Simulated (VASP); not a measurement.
A run of VASP 6.6.1 is set up as follows.

INCAR

```
PREC = Accurate
ENCUT = 600
EDIFF = 1E-7
ISMEAR = 0
SIGMA = 0.02
LREAL = Auto
LASPH = True
NELM = 80
ALGO = Normal
ISIF = 4
LWAVE = False
LCHARG = False
IBRION = 2
NSW = 50
EDIFFG = -0.01
```

Contents of KPOINTS:

```
Automatic mesh
0
Gamma
  6 6 4
```

File POSCAR:

```
SiO2
1.0
    7.1415951873      0.0000000000      0.0000000000
   -3.5707975937      6.1848028557      0.0000000000
    0.0000000000      0.0000000000      6.8224328306
Si O
6 12
Direct
    0.5350867516      0.7675433758      0.4166666667
    0.4649132484      0.2324566242      0.9166666667
    0.2324566242      0.4649132484      0.7500000000
    0.7675433758      0.2324566242      0.5833333333
    0.7675433758      0.5350867516      0.2500000000
    0.2324566242      0.7675433758      0.0833333333
    0.6114320348      0.3885679652      0.0833333333
    0.0000000000      0.6868973954      0.1666666667
    0.7771359304      0.3885679652      0.4166666667
    0.6868973954      0.6868973954      0.3333333333
    0.3131026046      0.3131026046      0.8333333333
    0.6114320348      0.2228640696      0.7500000000
    0.2228640696      0.6114320348      0.9166666667
    0.3131026046      0.0000000000      0.0000000000
    0.0000000000      0.3131026046      0.6666666667
    0.3885679652      0.7771359304      0.2500000000
    0.3885679652      0.6114320348      0.5833333333
    0.6868973954      0.0000000000      0.5000000000
```

Potentials or basis: VASP PAW LDA potentials, release 64 (Si, O).

The run is started by

```sh
$ cat potpaw_LDA.64/Si/POTCAR potpaw_LDA.64/O/POTCAR > POTCAR
$ mpirun -np 1 vasp_std > vasp.out
```

(1) Predict the band gap on the k mesh.

Answers

(1) 5.70 eV (least direct gap 5.84 eV).

The LDA cell relaxation behind this (18 atoms in its input) took 2.4 h of wall time on one MPI rank of virtual AMD Turin. The host was shared with other jobs.
